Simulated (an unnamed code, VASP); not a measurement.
# One calculation of Cs2BN2, two programs

```
CELL_PARAMETERS angstrom
4.30049 0.00000 0.00000
0.00000 4.30049 0.00000
0.00000 0.00000 8.72955
ATOMIC_POSITIONS crystal
Cs 0.00000 0.00000 0.73117
Cs 0.00000 0.00000 0.26883
B 0.50000 0.50000 0.50000
N 0.50000 0.50000 0.34541
N 0.50000 0.50000 0.65459
```

Alike in both runs: functional PBE; k mesh 4 × 4 × 2; occupations gaussian, width 0.1 eV; collinear spin.

The unnamed code relaxed the structure, and its values are those at the end. VASP's run is a single point on that final structure, the one shown.

|  | VASP | unnamed code |
| --- | --- | --- |
| version | VASP 6.6.1 | unnamed code |
| potentials or method | VASP PAW PBE potentials, release 64 (Cs_sv, B, N) | scalar-relativistic, plane waves, PAW |
| plane-wave cutoff (eV) | 600 | 420 |
| valence electrons in the cell | 31 | 31 |

The unnamed code gave:

* gap on the k mesh at the Fermi level (eV): none
* pressure (GPa): 0.0
* rms of the force components (eV/Å): 0.003
* net moment per atom (μB): 0.20
* size of the moment on the site where the two differ most (μB): 0.23

What did VASP give for the same quantities?

gap on the k mesh at the Fermi level (eV): none; pressure (GPa): 0.1; rms of the force components (eV/Å): 0.005; net moment per atom (μB): 0.20; size of the moment on the site where the two differ most (μB): 0.35.

Site moments also hang on the region over which each program counts them. A gap of «none» marks a metal or a gap that the smearing closes.

The k mesh is coarse, so the values compare programs but aren't converged. Neither program's run includes spin-orbit coupling.

Cost of the runs:

- unnamed code: 63 s of wall time on 1 thread of an Arm Neoverse V1, started by `dft run input.yaml --threads 1 --pin off --max-ram 2048MiB --backend cpu --events-out ev --progress --plain --runs-dir out`.

Each run was timed once on a host shared with other jobs, which can slow it. The unnamed code's time covers its whole relaxation, of 8 steps. The unnamed code was a development build.
